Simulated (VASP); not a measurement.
# HfH5 (P-62m) in VASP: a series of runs

HfH5 is run at these levels: PBE; tasks: single point.

All numbers are computed with VASP 6.6.1; they aren't measurements. Logs are shortened: lines on timing, memory, paths and dates and some standing lists are left out, and cuts for length are marked.

### 1 The cell of the first run

It takes space group P-62m (No. 189, hexagonal). Conventional cell: a = 3.679 Å, b = 3.679 Å, c = 3.250 Å, α = 90.00°, β = 90.00°, γ = 120.00°. Within 2.6 Å of Hf (site symmetry -62m) lie 12 H at 1.98 to 2.12 Å. Within 2.7 Å of H (site symmetry -6) lie 9 H at 2.07 to 2.12 Å and 3 Hf at 2.12 Å. H (site symmetry m2m) has 10 H at 1.96 to 2.21 Å and 2 Hf at 1.98 Å within 2.6 Å.

The cell was generated, and may not be a known phase.

### 2 Single point, PBE

INCAR

```
ALGO     = Normal         # electronic algorithm
EDIFF    = 1E-6           # SCF threshold, eV
ENCUT    = 520            # plane-wave cutoff, eV
GGA      = PE             # functional
ISIF     = 2              # what is computed and relaxed
ISMEAR   = 0              # smearing method
LASPH    = True           # aspherical terms in the spheres
LCHARG   = False          # write CHGCAR
LREAL    = False          # projectors in reciprocal space
LWAVE    = False          # write WAVECAR
NBANDS   = 16             # bands
NELM     = 60             # most SCF steps
PREC     = Accurate       # precision mode
SIGMA    = 0.1            # smearing width, eV
```

KPOINTS

```
k-points
0
Gamma
  6 6 4
```

POSCAR

```
HfH5
1.0
    3.6787170375      0.0000000000      0.0000000000
   -1.8393585188      3.1858624078      0.0000000000
    0.0000000000      0.0000000000      3.2495281194
Hf H
1 5
Direct
    0.0000000000      0.0000000000      0.5000000000
    0.6666666667      0.3333333333      0.5000000000
    0.3079411329      0.0000000000      0.0000000000
    0.6920588671      0.6920588671      0.0000000000
    0.0000000000      0.3079411329      0.0000000000
    0.3333333333      0.6666666667      0.5000000000
```

Potentials or basis: VASP PAW PBE potentials, release 64 (Hf_pv, H).

Launch:

```console
$ cat potpaw_PBE.64/Hf_pv/POTCAR potpaw_PBE.64/H/POTCAR > POTCAR
$ mpirun -np 1 vasp_std > vasp.out
```

OUTCAR:

```text
EDIFF = 1E-6
   ENCUT = 520
   GGA = PE
   ISIF = 2
   ISMEAR = 0
   LASPH = True
   LREAL = False
   NELM = 60
   PREC = Accurate

 ion  position               nearest neighbor table
   1  0.000  0.000  0.500-   4 1.98   4 1.98   3 1.98   3 1.98   5 1.98   5 1.98   6 2.12   2 2.12
                             2 2.12   6 2.12   2 2.12   6 2.12
   2  0.667  0.333  0.500-   1 2.12   1 2.12   1 2.12
   3  0.308  0.000  0.000-   1 1.98   1 1.98
   4  0.692  0.692  0.000-   1 1.98   1 1.98
   5  0.000  0.308  0.000-   1 1.98   1 1.98
   6  0.333  0.667  0.500-   1 2.12   1 2.12   1 2.12

  LATTYP: Found a hexagonal cell.
 ALAT       =     3.6787170375
 C/A-ratio  =     0.8833319025

  Lattice vectors:

 A1 = (   3.6787170375,   0.0000000000,   0.0000000000)
 A2 = (  -1.8393585188,   3.1858624078,   0.0000000000)
 A3 = (   0.0000000000,   0.0000000000,   3.2495281194)

Analysis of symmetry for initial positions (statically):
=====================================================================
 Subroutine PRICEL returns:
 Original cell was already a primitive cell.

 Routine SETGRP: Setting up the symmetry group for a
 hexagonal supercell.

 Subroutine GETGRP returns: Found 12 space group operations
 (whereof 12 operations were pure point group operations)
 out of a pool of 24 trial point group operations.

The static configuration has the point symmetry D_3h.

Analysis of symmetry for dynamics (positions and initial velocities):
=====================================================================
 Subroutine PRICEL returns:
 Original cell was already a primitive cell.

 Routine SETGRP: Setting up the symmetry group for a
 hexagonal supercell.

 Subroutine GETGRP returns: Found 12 space group operations
 (whereof 12 operations were pure point group operations)
 out of a pool of 24 trial point group operations.

The dynamic configuration has the point symmetry D_3h.

 Subroutine INISYM returns: Found 12 space group operations
 (whereof 12 operations are pure point group operations),
 and found     1 'primitive' translations

----------------------------------------------------------------------------------------

                                     Primitive cell

  volume of cell :      38.0841

  direct lattice vectors                    reciprocal lattice vectors
     3.678717037  0.000000000  0.000000000     0.271833900  0.156943375  0.000000000
    -1.839358519  3.185862408  0.000000000     0.000000000  0.313886751  0.000000000
     0.000000000  0.000000000  3.249528119     0.000000000  0.000000000  0.307736989

  length of vectors
     3.678717037  3.678717038  3.249528119     0.313886751  0.313886751  0.307736989

  position of ions in fractional coordinates (direct lattice)
     0.000000000  0.000000000  0.500000000
     0.666666667  0.333333333  0.500000000
     0.307941133  0.000000000  0.000000000
     0.692058867  0.692058867  0.000000000
     0.000000000  0.307941133  0.000000000
     0.333333333  0.666666667  0.500000000

  ion indices of the primitive-cell ions
   primitive index   ion index
                 1           1
                 2           2
                 3           3
                 4           4
                 5           5
                 6           6

----------------------------------------------------------------------------------------

 KPOINTS: k-points

Automatic generation of k-mesh.
 Grid dimensions read from file:
 generate k-points for:    6    6    4

 Generating k-lattice:

  Cartesian coordinates                     Fractional coordinates (reciprocal lattice)
     0.045305650  0.026157229  0.000000000     0.166666667 -0.000000000  0.000000000
     0.000000000  0.052314458  0.000000000     0.000000000  0.166666667  0.000000000
     0.000000000  0.000000000  0.076934247     0.000000000  0.000000000  0.250000000

  Length of vectors
     0.052314458  0.052314458  0.076934247

  Shift w.r.t. Gamma in fractional coordinates (k-lattice)
     0.000000000  0.000000000  0.000000000

 Subroutine IBZKPT returns following result:
 ===========================================

 Found     21 irreducible k-points:

 Following reciprocal coordinates:
            Coordinates               Weight
  0.000000  0.000000  0.000000      1.000000
  0.166667  0.000000  0.000000      6.000000
  0.333333  0.000000  0.000000      6.000000
  0.500000  0.000000  0.000000      3.000000
  0.166667  0.166667  0.000000      6.000000
  0.333333  0.166667  0.000000     12.000000
[... 13 lines left out ...]
  0.333333  0.166667  0.500000     12.000000
  0.333333  0.333333  0.500000      2.000000
   k-points           NKPTS =     21   k-points in BZ     NKDIM =     21   number of bands    NBANDS=     16
   number of dos      NEDOS =    301   number of ions     NIONS =      6
   total plane-waves  NPLWV =  18816
   dimension x,y,z NGX =    28 NGY =   28 NGZ =   24
   dimension x,y,z NGXF=    56 NGYF=   56 NGZF=   48
   ions per type =               1   5
   NGX,Y,Z   is equivalent  to a cutoff of  12.65, 12.65, 12.28 a.u.
   NGXF,Y,Z  is equivalent  to a cutoff of  25.31, 25.31, 24.56 a.u.
 SYSTEM =  unknown system
   PREC   = accura    normal or accurate (medium, high low for compatibility)
   ISTART =      0    job   : 0-new  1-cont  2-samecut
   ICHARG =      2    charge: 1-file 2-atom 10-const
   ISPIN  =      1    spin polarized calculation?
   LNONCOLLINEAR =      F non collinear calculations
   LSORBIT =      F    spin-orbit coupling
   LASPH  =      T    aspherical Exc in radial PAW
   ENCUT  =  520.0 eV  38.22 Ry    6.18 a.u.   6.84  6.84  6.04*2*pi/ulx,y,z
   NELM   =     60;   NELMIN=  2; NELMDL= -5     # of ELM steps
   EDIFF  = 0.1E-05   stopping-criterion for ELM
   LREAL  =      F    real-space projection
   EDIFFG = 0.1E-04   stopping-criterion for IOM
   NSW    =      0    number of steps for IOM
   IBRION =     -1    ionic relax: 0-MD 1-quasi-New 2-CG
   NFREE  =      0    steps in history (QN), initial steepest desc. (CG)
   ISIF   =      2    stress and relaxation
   ISYM   =      2    0-nonsym 1-usesym 2-fastsym
   POTIM  = 0.5000    time-step for ionic-motion
   TEBEG  =    0.0;   TEEND  =   0.0 temperature during run
   PSTRESS=    0.0 pullay stress
   NELECT =      15.0000    total number of electrons
   NUPDOWN=      -1.0000    fix difference up-down
   EMIN   =  10.00;   EMAX   =-10.00  energy-range for DOS
   EFERMI =   0.00;   METHOD = LEGACY
   ISMEAR =     0;   SIGMA  =   0.10  broadening in eV -4-tet -1-fermi 0-gaus
   EFERMI_NEDOS =   21; number of points for ismear=-14 and -15
   IALGO  =     38    algorithm
   IMIX   =      4    mixing-type and parameters
     AMIX     =   0.40;   BMIX     =  1.00
     AMIX_MAG =   1.60;   BMIX_MAG =  1.00
  volume/ion in A,a.u.               =       6.35        42.83
  Fermi-wavevector in a.u.,A,eV,Ry     =   1.200026  2.267720 19.593241  1.440063
  Thomas-Fermi vector in A             =   2.335873
   LORBIT       =      0    0 simple, 1 ext, 2 COOP (PROOUT), +10 PAW based schemes
   GGA     = PE    functional components
   LHFCALC =     F    Hartree Fock is set to
   AEXX    =    0.0000 exact exchange contribution
   IVDW    =     0    specifies the selected vdW correction
   LEPSILON=     F    determine dielectric tensor
   LRPA    =     F    only Hartree local field effects (RPA)
 non-spin polarized calculation
 Gauss-broadening in eV      SIGMA  =   0.10
  energy-cutoff  :      520.00
  volume of cell :       38.08
 maximum number of plane-waves:      1036
 NGX is ok and might be reduce to    28

 number of electron      14.9999997 magnetization

 Free energy of the ion-electron system (eV)
  ---------------------------------------------------
  ext. energy  EPLUGINS =         0.00000000
  ---------------------------------------------------
  free energy    TOTEN  =       -26.71217628 eV

  energy without entropy =      -26.70889320  energy(sigma->0) =      -26.71053474

 E-fermi :   2.3251     XC(G=0): -10.8536

 val. band max:        2.1741840307   @ k =   0.1667   0.1667   0.0000
 cond. band min:       2.3912848094   @ k =   0.1667   0.0000   0.2500
 fundamental gap:      0.2171007786
 Fermi energy:         2.3251147451

 k-point     1 :       0.0000    0.0000    0.0000
  band No.  band energies     occupation
      1     -27.4676      2.00000
      2     -27.4676      2.00000
      3     -27.1356      2.00000
      4      -7.8259      2.00000
      5      -1.6723      2.00000
      6       1.8100      2.00000
[... 8 lines left out ...]
     15      16.0548      0.00000
     16      16.0548      0.00000

 k-point     2 :       0.1667    0.0000    0.0000
  band No.  band energies     occupation
      1     -27.5143      2.00000
      2     -27.4774      2.00000
      3     -27.1318      2.00000
      4      -7.3377      2.00000
      5      -1.5331      2.00000
      6      -0.2320      2.00000
[... 8 lines left out ...]
     15      14.8952      0.00000
     16      15.8028      0.00000

 k-point     3 :       0.3333    0.0000    0.0000
  band No.  band energies     occupation
      1     -27.6061      2.00000
      2     -27.4970      2.00000
      3     -27.1243      2.00000
      4      -6.0306      2.00000
      5      -2.2391      2.00000
      6      -1.4243      2.00000
[... 8 lines left out ...]
     15      14.0633      0.00000
     16      16.1053      0.00000
[... 305 lines left out ...]
 k-point    20 :       0.3333    0.1667    0.5000
  band No.  band energies     occupation
      1     -27.5702      2.00000
      2     -27.5406      2.00000
      3     -27.4815      2.00000
      4      -2.6752      2.00000
      5      -1.9344      2.00000
      6      -0.9986      2.00000
[... 8 lines left out ...]
     15      15.0176      0.00000
     16      15.2485      0.00000

 k-point    21 :       0.3333    0.3333    0.5000
  band No.  band energies     occupation
      1     -27.5389      2.00000
      2     -27.5389      2.00000
      3     -27.5368      2.00000
      4      -1.9120      2.00000
      5      -1.9120      2.00000
      6      -1.2474      2.00000
[... 8 lines left out ...]
     15      16.1067      0.00000
     16      16.8848      0.00000

------------------------ aborting loop because EDIFF is reached ----------------------------------------

  FORCE on cell =-STRESS in cart. coord.  units (eV):
  Direction    XX          YY          ZZ          XY          YZ          ZX
  --------------------------------------------------------------------------------------
  -------------------------------------------------------------------------------------
  Total       -0.1635325     -0.1635325     -0.1944219      0.0000000     -0.0000000      0.0000000
  in kB       -6.8797229     -6.8797229     -8.1792234      0.0000000     -0.0000000      0.0000000
  external PRESSURE =      -7.3128897 kB  Pullay stress =       0.0000000 kB

 VOLUME and BASIS-vectors are now :
 -----------------------------------------------------------------------------
  energy-cutoff  :      520.00
  volume of cell :       38.08
      direct lattice vectors                 reciprocal lattice vectors
     3.678717037  0.000000000  0.000000000     0.271833900  0.156943375  0.000000000
    -1.839358519  3.185862408  0.000000000     0.000000000  0.313886751  0.000000000
     0.000000000  0.000000000  3.249528119     0.000000000  0.000000000  0.307736989

 POSITION                                       TOTAL-FORCE (eV/Angst)
 -----------------------------------------------------------------------------------
      0.00000      0.00000      1.62476        -0.000000      0.000000      0.000000
      1.83936      1.06195      1.62476        -0.000000      0.000000      0.000000
      1.13283      0.00000      0.00000         0.002393     -0.000000     -0.000000
      1.27294      2.20480      0.00000        -0.001196     -0.002072     -0.000000
     -0.56641      0.98106      0.00000        -0.001196      0.002072      0.000000
     -0.00000      2.12391      1.62476        -0.000000     -0.000000      0.000000
 -----------------------------------------------------------------------------------
    total drift:                                0.000000      0.000000     -0.000000

  FREE ENERGIE OF THE ION-ELECTRON SYSTEM (eV)
  ---------------------------------------------------
  free  energy   TOTEN  =       -26.7121762780 eV

  energy  without entropy=      -26.7088932038  energy(sigma->0) =      -26.71053474
```

Run time: 6.6 s. Hardware: 1 thread of Intel Xeon 6975P-C (Granite Rapids), shared host; peak memory 0.15 GiB.

Results:

* Free energy: -26.7122 eV
* Pressure: -0.7 GPa
* Band gap on the k mesh: zero (an odd number of electrons rules out a gap without spin polarisation)

Forces in eV/Å, atoms in the order of the input:
```
Hf   0.000  0.000  0.000
H    0.000  0.000  0.000
H    0.002  0.000  0.000
H   -0.001 -0.002  0.000
H   -0.001  0.002  0.000
H    0.000  0.000  0.000
```

Caveat: the k points lie up to 0.48 Å⁻¹ apart, too coarse for converged energies and pressures of a metal; spin-orbit coupling is left out, which moves the levels of the heavy elements; an odd number of electrons without spin polarisation forces a metal; a magnetic or distorted state may lie lower.

(Continued in part 2 of 2.)

The gap in the log of VASP goes by the Fermi energy; the results here count the filled bands.